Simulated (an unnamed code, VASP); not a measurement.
**One calculation of Al, two programs**

Contents of INCAR:

```
ALGO = Normal ; EDIFF = 1E-7
EDIFFG = -0.05 ; ENCUT = 500
GGA = PS ; GGA_COMPAT = False
IBRION = 2 ; ISIF = 3
ISMEAR = 0 ; LASPH = True
LCHARG = False ; LREAL = False
LWAVE = False ; NELM = 120
NELMIN = 4 ; NSW = 80
PREC = Accurate ; SIGMA = 0.1
```

KPOINTS

```
k-points
0
Gamma
  10 10 10
```

File POSCAR:

```
Al
1.0
   -1.2821166809      1.2821166809      1.2821166809
    1.2821166809     -1.2821166809      1.2821166809
    1.2821166809      1.2821166809     -1.2821166809
Al
1
Direct
    0.0000000000      0.0000000000      0.0000000000
```

Input for the unnamed code:

```yaml
crystal:
  lattice:
    - [-1.2821166809, 1.2821166809, 1.2821166809]
    - [1.2821166809, -1.2821166809, 1.2821166809]
    - [1.2821166809, 1.2821166809, -1.2821166809]
  atoms:
    - { symbol: Al, position: [0.0, 0.0, 0.0] }
basis:
  ecutwfc: 420
kpoints:
  mp_grid: { grid: [10, 10, 10] }
hamiltonian:
  xc: pbesol
scf:
  occupations: { method: gaussian, width: 0.1 }
output:
  forces: true
  stress: true
  eigenvalues: true
relax:
  adjacent_minimum: "off"
  f_tol: 0.05
  max_steps: 60
  cell: { stress_tol: 0.5 }
```

Alike in both runs: task relaxation of cell and atoms; functional PBEsol; k mesh 10 × 10 × 10; occupations gaussian, width 0.1 eV; no spin polarisation.

|  | VASP | unnamed code |
| --- | --- | --- |
| version | VASP 6.6.1 | unnamed code |
| potentials or method | VASP PAW PBE potentials, release 64 (Al), cutoff 500 eV | scalar-relativistic, plane waves, PAW |
| valence electrons in the cell | 3 | 3 |

The unnamed code gave:

```
gap on the k mesh at the Fermi level, each at its own relaxed structure (eV) : none
relaxed volume (Å³/atom)                                                     : 16.60
relaxed cell length with the largest relative difference (Å)                 : 2.784
```

Task: Estimate VASP's values.

Result: gap on the k mesh at the Fermi level, each at its own relaxed structure (eV): none; relaxed volume (Å³/atom): 16.62; relaxed cell length with the largest relative difference (Å): 2.785.

VASP's potentials were made for PBE, not for PBEsol. A gap of «none» marks a metal or a gap that the smearing closes.

Noted on VASP's run: the volume moved by over 15 %.

Run times:

- unnamed code: 4.2 s of wall time on 1 thread of an Arm Neoverse V1, started by `dft run input.yaml --threads 1 --pin off --max-ram 2560MiB --backend cpu --events-out ev --progress --plain --runs-dir out`.

Each time is that of a single run on a shared host, so it is rough. The unnamed code's time covers its whole relaxation, of 9 steps. The unnamed code was a development build.
